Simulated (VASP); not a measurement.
# MgS (I-4m2) in VASP: a series of runs, part 2 of 2

VASP 6.6.1. The steps go on from the part before.

## Step 3: Relaxation of the atoms, PBEsol (strained cell)

INCAR

```
PREC     = Accurate       # precision mode
ENCUT    = 520            # plane-wave cutoff, eV
EDIFF    = 1E-7           # SCF threshold, eV
ISMEAR   = 0              # smearing method
SIGMA    = 0.02           # smearing width, eV
LREAL    = F              # projectors in reciprocal space
LASPH    = T              # aspherical terms in the spheres
NELM     = 120            # most SCF steps
ALGO     = Normal         # electronic algorithm
ISIF     = 2              # what is computed and relaxed
LWAVE    = F              # write WAVECAR
LCHARG   = F              # write CHGCAR
GGA      = PS             # functional
IBRION   = 2              # ionic algorithm
NSW      = 60             # ionic steps
EDIFFG   = -0.002         # ionic threshold
GGA_COMPAT= F            
NELMIN   = 4
```

KPOINTS

```
Automatic mesh
0
Gamma
  6 6 6
```

POSCAR

```
MgS
1.0
    0.0000000000      2.8539585523      2.7979399370
    2.8539585523      0.0000000000      2.7979399370
    2.8539585523      2.8539585523      0.0000000000
Mg S
1 1
Direct
    0.0000000000      0.0000000000      0.0000000000
    0.2500000000      0.2500000000      0.2500000000
```

Potentials or basis: VASP PAW PBE potentials, release 64 (Mg, S).

On the command line:

```console
$ cat potpaw_PBE.64/Mg/POTCAR potpaw_PBE.64/S/POTCAR > POTCAR
$ mpirun -np 1 vasp_std > vasp.out
```

OUTCAR:

```text
PREC = Accurate
   ENCUT = 520
   EDIFF = 1E-7
   ISMEAR = 0
   LREAL = F
   LASPH = T
   NELM = 120
   ISIF = 2
   GGA = PS
   IBRION = 2
   NSW = 60
   EDIFFG = -0.002
   NELMIN = 4

 ion  position               nearest neighbor table
   1  0.000  0.000  0.000-   2 2.46   2 2.46   2 2.46   2 2.46
   2  0.250  0.250  0.250-   1 2.46   1 2.46   1 2.46   1 2.46

  LATTYP: Found a body centered tetragonal cell.
 ALAT       =     4.0361068911
 C/A-ratio  =     1.3864548251

  Lattice vectors:
[... 455 lines left out ...]

  FORCE on cell =-STRESS in cart. coord.  units (eV):
  Direction    XX          YY          ZZ          XY          YZ          ZX
  --------------------------------------------------------------------------------------
  -------------------------------------------------------------------------------------
  Total       -0.2212880     -0.2212880     -0.1154020      0.0000000      0.0000000     -0.0000000
  in kB       -7.7786602     -7.7786602     -4.0565817      0.0000000      0.0000000     -0.0000000
  external PRESSURE =      -6.5379673 kB  Pullay stress =       0.0000000 kB

 VOLUME and BASIS-vectors are now :
 -----------------------------------------------------------------------------
  energy-cutoff  :      520.00
  volume of cell :       45.58
      direct lattice vectors                 reciprocal lattice vectors
     0.000000000  2.853958552  2.797939937    -0.175195256  0.175195256  0.178702907
     2.853958552  0.000000000  2.797939937     0.175195256 -0.175195256  0.178702907
     2.853958552  2.853958552  0.000000000     0.175195256  0.175195256 -0.178702907

 POSITION                                       TOTAL-FORCE (eV/Angst)
 -----------------------------------------------------------------------------------
      0.00000      0.00000      0.00000        -0.000000     -0.000000      0.000000
      1.42698      1.42698      1.39897         0.000000      0.000000      0.000000
 -----------------------------------------------------------------------------------
    total drift:                                0.000000      0.000000     -0.000000

  FREE ENERGIE OF THE ION-ELECTRON SYSTEM (eV)
  ---------------------------------------------------
  free  energy   TOTEN  =        -8.9153437189 eV

  energy  without entropy=       -8.9153437189  energy(sigma->0) =       -8.91534372

 reached required accuracy - stopping structural energy minimisation
```

OSZICAR:

```text
N       E                     dE             d eps       ncg     rms          rms(c)
DAV:   1     0.236179689886E+02    0.23618E+02   -0.37004E+03   496   0.799E+02
DAV:   2    -0.796432343210E+01   -0.31582E+02   -0.29904E+02   616   0.104E+02
DAV:   3    -0.939445914670E+01   -0.14301E+01   -0.14301E+01   632   0.300E+01
DAV:   4    -0.940048227467E+01   -0.60231E-02   -0.60231E-02   784   0.217E+00
DAV:   5    -0.940048700109E+01   -0.47264E-05   -0.47264E-05   648   0.627E-02    0.371E+00
DAV:   6    -0.895400158269E+01    0.44649E+00   -0.12787E+00   480   0.528E+00    0.278E+00
DAV:   7    -0.891396280571E+01    0.40039E-01   -0.23598E-01   544   0.242E+00    0.200E+00
DAV:   8    -0.891559524883E+01   -0.16324E-02   -0.11686E-02   576   0.931E-01    0.823E-01
DAV:   9    -0.891522167680E+01    0.37357E-03   -0.88965E-04   696   0.200E-01    0.321E-01
DAV:  10    -0.891533558168E+01   -0.11390E-03   -0.21468E-04   568   0.943E-02    0.193E-02
DAV:  11    -0.891534399950E+01   -0.84178E-05   -0.10707E-05   600   0.216E-02    0.418E-02
DAV:  12    -0.891534365542E+01    0.34409E-06   -0.14715E-06   648   0.719E-03    0.382E-03
DAV:  13    -0.891534371892E+01   -0.63501E-07   -0.34942E-08   472   0.127E-03
   1 F= -.89153437E+01 E0= -.89153437E+01  d E =-.891534E+01
```

It took 33 s on 1 thread of Intel Xeon 8481C, shared host; peak memory 0.17 GiB.

What came out:

```
Free energy             : -8.9153 eV
Pressure after relaxing : -0.7 GPa
Band gap on the k mesh  : 3.24 eV
```

Final structure:
```
CELL_PARAMETERS angstrom
0.00000 2.85396 2.79794
2.85396 0.00000 2.79794
2.85396 2.85396 0.00000
ATOMIC_POSITIONS crystal
Mg 0.00000 0.00000 0.00000
S 0.25000 0.25000 0.25000
```

Caveat: the cell differs from its parent crystal (strained cell); the PAW data sets were made with another functional, which shifts forces and pressure a little. A k mesh can miss the band edges.

## Step 4: Relaxation of the atoms, PBEsol (strained cell)

INCAR

```
PREC = Accurate
ENCUT = 520
EDIFF = 1E-7
ISMEAR = 0
SIGMA = 0.02
LREAL = False
LASPH = True
NELM = 120
ALGO = Normal
ISIF = 2
LWAVE = False
LCHARG = False
GGA = PS
IBRION = 2
NSW = 60
EDIFFG = -0.002
GGA_COMPAT = False
NELMIN = 4
```

KPOINTS is that of step 3.

POSCAR

```
MgS
1.0
    0.0000000000      2.8539585523      2.7840127468
    2.8539585523      0.0000000000      2.7840127468
    2.8539585523      2.8539585523      0.0000000000
Mg S
1 1
Direct
    0.0000000000      0.0000000000      0.0000000000
    0.2500000000      0.2500000000      0.2500000000
```

On the command line:

```console
$ cat potpaw_PBE.64/Mg/POTCAR potpaw_PBE.64/S/POTCAR > POTCAR
$ mpirun -np 1 vasp_std > vasp.out
```

Wall time 22 s (1 thread of Intel Xeon 8481C, shared host); peak memory 0.17 GiB.

Results (log left out):

* Free energy: -8.9156 eV
* Pressure after relaxing: -0.4 GPa
* Band gap on the k mesh: 3.25 eV

Stress tensor (GPa, compression positive):
```
-0.53  0.00  0.00
 0.00 -0.53  0.00
 0.00  0.00 -0.08
```

Final structure:
```
Mg S
1.0
     0.00000    2.85396    2.78401
     2.85396    0.00000    2.78401
     2.85396    2.85396    0.00000
Mg S
1 1
Cartesian
  0.0000 0.0000 0.0000
  1.4270 1.4270 1.3920
```

Levels at points of the mesh, in eV from the valence-band top:
```csv
k point,band 2,band 3,band 4,band 5,band 6,band 7
"(0.00, 0.00, 0.00)",-0.06,-0.06,0.00,3.25,7.83,7.83
"(0.50, 0.00, 0.00)",-3.23,-0.43,-0.31,4.95,7.38,7.63
"(0.50, 0.50, 0.00)",-2.82,-1.17,-1.17,3.63,5.38,11.18
"(0.50, 0.00, 0.50)",-2.93,-1.06,-1.04,3.69,5.57,10.89
```

Caveat: the cell differs from its parent crystal (strained cell); the PAW data sets were made with another functional, which shifts forces and pressure a little.

## Step 5: The runs side by side

| cell | gap on the mesh (eV) | pressure (GPa) |
| --- | --- | --- |
| atoms relaxed from a = 4.004, b = 4.004, c = 4.036 Å, angles 59.7, 59.7, 60.5°, 2 atoms | 3.23 | -0.9 |
| atoms relaxed from a = 3.997, b = 3.997, c = 4.036 Å, angles 59.7, 59.7, 60.7°, 2 atoms | 3.24 | -0.7 |
| atoms relaxed from a = 3.987, b = 3.987, c = 4.036 Å, angles 59.6, 59.6, 60.8°, 2 atoms | 3.25 | -0.4 |

Alike in all rows: task relaxation of the atoms; level PBEsol; potentials or basis VASP PAW PBE potentials, release 64 (Mg, S); no spin polarisation; k mesh 6 × 6 × 6; cutoff (eV) 520; smearing gaussian 0.02 eV.

Caveats: the PAW data sets were made with another functional, which shifts forces and pressure a little.

Total energies depend on the potentials used, so only differences within one code and one set of settings carry meaning.
